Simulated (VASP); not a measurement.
Input of a VASP 6.6.1 run:

INCAR

```
SYSTEM = AlSi10O24
PREC = Accurate ; ENCUT = 520
EDIFF = 1E-6 ; ISMEAR = 0
SIGMA = 0.02 ; LREAL = Auto
LASPH = .True. ; NELM = 150
ALGO = Normal ; ISIF = 2
LWAVE = .False. ; LCHARG = .True.
ISPIN = 2 ; MAGMOM = 1 0 0 0 0 0 0 0 0 0 0 0 0 0 0 0 0 0 0 0 0 0 0 0 0 0 0 0 0 0 0 0 0 0 0
LORBIT = 11 ; GGA = PE
LELF = .True. ; LVHAR = .True.
NBANDS = 120
```

Contents of KPOINTS:

```
regular mesh
0
Gamma
  2 2 1
  0 0 0
```

The input POSCAR:

```
AlSi10O24
1.0
   -2.4814000000      4.2979110000      5.4360000000
    4.9628000000      0.0000000000      5.4360000000
    4.9628000000      8.5958220000      0.0000000000
Al Si O
1 10 24
Direct
    0.1260253207      0.5769815935      0.9673269324
    0.3983159160      0.9290129400      0.0199082419
   -0.0053146316     -0.0021473067      0.2576904610
    0.0593016454      0.5725019680      0.4869604442
    0.4039904343      0.9356666908      0.5140622881
    0.0037499844      0.0069470548      0.7425776229
    0.6062259376      0.0569181763      0.1741960309
    0.8914630488      0.4202201278      0.3086759690
    0.4839136618      0.5012854930      0.5017526664
    0.5934692508      0.0747969502      0.6857111667
    0.9432877679      0.4116367703      0.8183324834
    0.3838926837      0.6155355850      0.9522342765
    0.1924732151      0.0284669073      0.1205861033
    1.0074431853      0.5267143360      0.1499916965
    0.5508234140      0.3001648654      0.1050327581
    0.9181314529      0.1844191413      0.3286560799
    0.5816940008      0.9324283166      0.0732420691
    0.2927035014      0.4685238925      0.4744927446
    0.1803202770      0.0385442717      0.5900446763
    0.9426332549      0.5744394274      0.6588371252
    0.5550628125      0.3145788853      0.6324413375
    0.9405636925      0.1994229655      0.8076953194
    0.5651647118      0.9858571139      0.5669206777
    0.8316847513      0.9776340295      0.1897526761
    0.6526771967      0.5200620476      0.3450236054
    0.4448659913      0.0161307914      0.3345248386
    0.0431482208      0.7988752426      0.3856486400
    0.4302129996      0.6965532940      0.5620331639
   -0.0316869659      0.4402815494      0.4377417497
    0.8153428546      0.9843345052      0.7044521726
    0.7408050570      0.4884845198      0.9455917264
    0.4310297923      0.0141172336      0.8443013921
    0.0699998423      0.8161222466      0.8666819497
    0.3514205289      0.6936366049      0.0655294921
    0.1220039934      0.4084040698      0.8803286221
```

Potentials or basis: VASP PAW PBE potentials, release 64 (Al, Si, O).

The run is started by

```bash
$ cat potpaw_PBE.64/Al/POTCAR potpaw_PBE.64/Si/POTCAR potpaw_PBE.64/O/POTCAR > POTCAR
$ mpirun -np 1 vasp_std > vasp.out
```

Problem. Predict the pressure.

Solution. 2.2 GPa.

Problem. Predict the net moment.

Solution. 1.00 μB per cell.

Stress tensor (GPa, compression positive):
```
 2.62 -1.18  0.20
-1.18  2.62 -0.08
 0.20 -0.08  1.33
```

Caveat: the k points lie up to 0.70 Å⁻¹ apart.

Timing: the PBE single point behind this (35 atoms in its input) took 29 min on one MPI rank of virtual AMD Turin. The host was shared with other jobs.
